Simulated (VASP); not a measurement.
Here is a VASP 6.6.1 calculation.

Contents of INCAR:

```
SYSTEM = Ta2N
ALGO     = Normal         ! electronic algorithm
EDIFF    = 1E-6           ! SCF threshold, eV
EDIFFG   = -0.01          ! ionic threshold
ENCUT    = 600            ! plane-wave cutoff, eV
GGA      = PS             ! functional
IBRION   = 2              ! ionic algorithm
ISIF     = 3              ! what is computed and relaxed
ISMEAR   = -1             ! smearing method
LASPH    = .True.         ! aspherical terms in the spheres
LCHARG   = .False.        ! write CHGCAR
LREAL    = .False.        ! projectors in reciprocal space
LWAVE    = .False.        ! write WAVECAR
NELM     = 80             ! most SCF steps
NSW      = 60             ! ionic steps
PREC     = Accurate       ! precision mode
PSTRESS  = 100.0        
SIGMA    = 0.05           ! smearing width, eV
```

KPOINTS

```
k-points
0
Gamma
  10 10 6
  0 0 0
```

POSCAR

```
Ta2N
1.0
    3.1128615060      0.0000000000      0.0000000000
   -1.5564307530      2.6958171426      0.0000000000
    0.0000000000      0.0000000000      4.8698410000
Ta N
2 1
Direct
    0.3333333333      0.6666666667      0.2547110000
    0.6666666667      0.3333333333      0.7452890000
    0.0000000000      0.0000000000      0.0000000000
```

Potentials or basis: VASP PAW PBE potentials, release 64 (Ta_pv, N).

Launch:

```sh
$ cat potpaw_PBE.64/Ta_pv/POTCAR potpaw_PBE.64/N/POTCAR > POTCAR
$ mpirun -np 1 vasp_std > vasp.out
```

Task: Estimate the band gap on the k mesh.

Result: Zero (an odd number of electrons rules out a gap without spin polarisation).

Task: Estimate the relaxed cell.

Result: a = 3.039 Å, b = 3.039 Å, c = 4.798 Å, α = 90.00°, β = 90.00°, γ = 120.00°.

Final structure:
```yaml
crystal:
  lattice:
    - [3.03902, 0.00000, 0.00000]
    - [-1.51951, 2.63187, 0.00000]
    - [0.00000, 0.00000, 4.79788]
  atoms:
    - { symbol: Ta, position: [0.33333, 0.66667, 0.25640] }
    - { symbol: Ta, position: [0.66667, 0.33333, 0.74360] }
    - { symbol: N, position: [0.00000, 0.00000, 0.00000] }
```

Caveat: the cell is relaxed towards a set pressure, so the run minimises the enthalpy, not the energy; spin-orbit coupling is left out, which moves the levels of the heavy elements.

Run time: the PBEsol cell relaxation behind this (3 atoms in its input) took 5.6 min on one MPI rank of Intel Xeon Platinum 8259CL (Skylake/Cascade Lake). The host was shared, so the time is rough.
